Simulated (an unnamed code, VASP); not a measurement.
Two plane-wave programs on ScAl3N4

```
Sc Al N
1.0
    -3.15031    0.00000    0.00000
     0.00000    5.50531   -0.00361
     1.57515   -2.74944   -5.04653
Sc Al N
1 3 4
Direct
  0.00335 0.33383 0.00670
  0.49974 0.83603 0.99948
  0.75318 0.41725 0.50636
  0.24530 0.91515 0.49060
  0.80009 0.13071 0.60018
  0.30744 0.64457 0.61487
  0.56885 0.21544 0.13770
  0.05805 0.74303 0.11610
```

Change from the starting cell: strained cell.

Alike in both runs: functional LDA; k mesh 8 × 6 × 8; occupations gaussian, width 0.02 eV; no spin polarisation.

The unnamed code relaxed the structure, and its values are those at the end. VASP's run is a single point on that final structure, the one shown.

|  | VASP | unnamed code |
| --- | --- | --- |
| version | VASP 6.6.1 | unnamed code |
| potentials or method | VASP PAW LDA potentials, release 64 (Sc_sv, Al, N) | scalar-relativistic, plane waves, PAW |
| plane-wave cutoff (eV) | 600 | 420 |
| valence electrons in the cell | 40 | 40 |

The unnamed code gave:

| Property | Result |
| --- | --- |
| gap on the k mesh at the Fermi level (eV) | 3.97 |
| least direct gap on the mesh (eV) | 4.04 |
| pressure (GPa) | 2.2 |
| rms of the force components (eV/Å) | 0.000 |

Question: What did VASP give for the same quantities?

Answer: gap on the k mesh at the Fermi level (eV): 3.98; least direct gap on the mesh (eV): 4.03; pressure (GPa): 3.0; rms of the force components (eV/Å): 0.023.

The unnamed code warns that its potentials were made for another functional, while VASP's fit it. LDA's correlation is that of Perdew and Zunger in VASP and of Perdew and Wang (1992) in the unnamed code. The unnamed code's warnings: stress scf threshold loose.

Run times:

|  | unnamed code | VASP |
| --- | --- | --- |
| wall time | 17 s | not given |
| run on | 8 threads | 1 core |
| processor | Arm Neoverse V2 | virtual AMD Turin |
| launch command | `dft run input.yaml --threads 8 --pin off --max-ram 20480MiB --backend cpu --events-out ev --progress --plain --runs-dir out` | `mpirun -np 1 vasp_std > vasp.out` |

Each time is that of a single run on a shared host, so it is rough. The unnamed code's time covers its whole relaxation, of 5 steps. The unnamed code was a development build. These times show the scale of the cost.
